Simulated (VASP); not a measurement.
Set up this calculation in VASP 6.6.1, as the native input.

* Task: single point
* Functional: PBEsol
* Potentials or basis: VASP PAW PBE potentials, release 64 (Cd, S)
* Cutoff: 500 eV
* k mesh: 10 × 8 × 10
* Occupations: gaussian, width 0.01 eV
* Spin: no spin polarisation
* Dipole correction: no
* Further INCAR settings: ALGO = Normal; EDIFF = 1e-06; NBANDS = 26

The structure of CdS lies in POSCAR:

```
CdS
1.0
    3.8165062032      0.0000000000      0.0000000000
    0.0000000000      5.3969960619      0.0000000000
    0.0000000000      0.0000000000      3.8162565877
Cd S
2 2
Direct
    0.5000000000      0.5000000000      0.2499408274
    0.0000000000      0.0000000000      0.7500591726
    0.5000000000      0.0000000000      0.2500211892
    0.0000000000      0.5000000000      0.7499788108
```

One way to write it, as run:

INCAR

```
SYSTEM = CdS
PREC = Accurate ; ENCUT = 500
EDIFF = 1E-6 ; ISMEAR = 0
SIGMA = 0.01 ; LREAL = .False.
LASPH = .True. ; NELM = 120
ALGO = Normal ; ISIF = 2
LWAVE = .False. ; LCHARG = .False.
GGA = PS ; NBANDS = 26
GGA_COMPAT = .False.
```

KPOINTS

```
regular mesh
0
Gamma
  10 8 10
  0 0 0
```

Potentials or basis: VASP PAW PBE potentials, release 64 (Cd, S).

The run is started by

```bash
$ cat potpaw_PBE.64/Cd/POTCAR potpaw_PBE.64/S/POTCAR > POTCAR
$ mpirun -np 1 vasp_std > vasp.out
```

Results of the run:

- Pressure: 0.5 GPa
- Band gap on the k mesh: 0.12 eV

Caveat: semilocal functionals underestimate gaps, and a narrow one can read as zero; the PAW data sets were made with another functional, which shifts forces and pressure a little.

It took 7.7 min on 1 thread of Intel Xeon 8259CL, with other jobs on the host, peak memory 0.39 GiB.
